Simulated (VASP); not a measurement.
## MgSe: single point with PBE

MgSe:

```
Se Mg
1.0
     0.00000    2.96893    2.96893
     2.96893    0.00000    2.96893
     2.96893    2.96893    0.00000
Se Mg
1 1
Direct
  0.75000 0.75000 0.75000
  0.00000 0.00000 0.00000
```

| Item | Value |
| --- | --- |
| Program | VASP 6.6.1 |
| Task | single point |
| Functional | PBE |
| Potentials or basis | VASP PAW PBE potentials, release 64 (Se, Mg) |
| Cutoff | 600 eV |
| k mesh | 8 × 8 × 8 |
| Occupations | gaussian, width 0.02 eV |
| Spin | no spin polarisation |
| Dipole correction | no |
| Further INCAR settings | ALGO = Normal; EDIFF = 1e-06; NBANDS = 11 |

| Quantity | Value |
| --- | --- |
| Pressure | 1.3 GPa |
| Band gap on the k mesh | 2.66 eV |

Levels at points of the mesh, in eV from the valence-band top:
```tsv
k point	band 1	band 2	band 3	band 4	band 5	band 6	band 7	band 8
(0.00, 0.00, 0.00)	-11.62	0.00	0.00	0.00	2.66	7.13	7.13	7.13
(0.50, 0.00, 0.00)	-11.05	-3.22	-0.37	-0.37	4.24	6.94	6.94	8.20
(0.50, 0.50, 0.00)	-10.87	-2.95	-1.11	-1.11	3.43	4.90	10.75	11.30
```

Run time: 20 s on 1 thread of Intel(R) Xeon(R) Platinum 8259CL CPU @ 2.50GHz (Skylake/Cascade Lake), with other jobs on the host, peak memory 0.21 GiB.
